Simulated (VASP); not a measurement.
Set up this calculation in VASP 6.6.1, as the native input.

* Task: single point
* Functional: PBEsol
* Potentials or basis: VASP PAW PBE potentials, release 64 (Al, C, H)
* Cutoff: 520 eV
* k mesh: 1 × 1 × 1
* Occupations: fermi-dirac, width 0.15 eV
* Spin: no spin polarisation
* Dipole correction: no
* Further INCAR settings: LREAL = Auto; ALGO = Normal; EDIFF = 1e-06; NBANDS = 66; NELMDL = -8

The structure of Al27H4C lies in POSCAR:

```
Al27H4C
1.0
    8.5913470000      0.0000000000      0.0000000000
    0.0000000000      8.5913470000      0.0000000000
    0.0000000000      0.0000000000     19.0500000000
Al C H
27 1 4
Direct
    0.0000000000      0.0000000000      0.0524934383
    0.3333353897      0.0000000000      0.0524934383
    0.6666707793      0.0000000000      0.0524934383
    0.0000000000      0.3333353897      0.0524934383
    0.3333353897      0.3333353897      0.0524934383
    0.6666707793      0.3333353897      0.0524934383
    0.0000000000      0.6666707793      0.0524934383
    0.3333353897      0.6666707793      0.0524934383
    0.6666707793      0.6666707793      0.0524934383
    0.1666560552      0.1666793345      0.1577060367
    0.5000729222      0.1666909741      0.1577375328
    0.8332569968      0.1666211364      0.1576745407
    0.1666676948      0.5000147241      0.1576955381
    0.5000729222      0.4999681656      0.1577375328
    0.8332569968      0.5000496430      0.1576745407
    0.1666793345      0.8333151949      0.1577427822
    0.4999099676      0.8333501138      0.1577532808
    0.8334083119      0.8333268345      0.1577427822
    0.0000232792     -0.0000814773      0.2580472441
    0.3333004708      0.0000349189      0.2580209974
    0.6666707793      0.0000232792      0.2579842520
   -0.0001629547      0.3333586689      0.2580629921
    0.3335332632      0.3333353897      0.2580209974
    0.6666707793      0.3333237500      0.2580419948
    0.0000349189      0.6667173378      0.2580419948
    0.3332888312      0.6666242209      0.2580157480
    0.6666707793      0.6666591397      0.2579737533
    0.0910800134      0.3216259336      0.4176220472
    0.1445989785      0.4294786371      0.3979475066
   -0.0303328454      0.3150611889      0.3991863517
    0.1561687591      0.2207919201      0.3974540682
    0.0927677581      0.3220100410      0.4752388451
```

The input as run:

INCAR

```
PREC = Accurate
ENCUT = 520
EDIFF = 1E-6
ISMEAR = -1
SIGMA = 0.15
LREAL = Auto
LASPH = T
NELM = 120
ALGO = Normal
ISIF = 2
LWAVE = F
LCHARG = T
GGA = PS
LELF = T
LVHAR = T
NBANDS = 66
GGA_COMPAT = F
NELMDL = -8
```

KPOINTS

```
regular mesh
0
Gamma
  1 1 1
```

Potentials or basis: VASP PAW PBE potentials, release 64 (Al, C, H).

Run with:

```sh
$ cat potpaw_PBE.64/Al/POTCAR potpaw_PBE.64/C/POTCAR potpaw_PBE.64/H/POTCAR > POTCAR
$ mpirun -np 1 vasp_gam > vasp.out
```

Results of the run:

```yaml
Largest_force: 0.238 eV/Å
Band_gap_on_the_k_mesh: zero (an odd number of electrons rules out a gap without spin polarisation)
```

Caveat: the k points lie up to 0.73 Å⁻¹ apart, too coarse for converged energies and pressures of a metal; there is no dipole correction, which matters where the two faces differ; the PAW data sets were made with another functional, which shifts forces and pressure a little.

Run time: 4 min on 1 thread of Intel Xeon 8481C, on a shared host, peak memory 1 GiB.
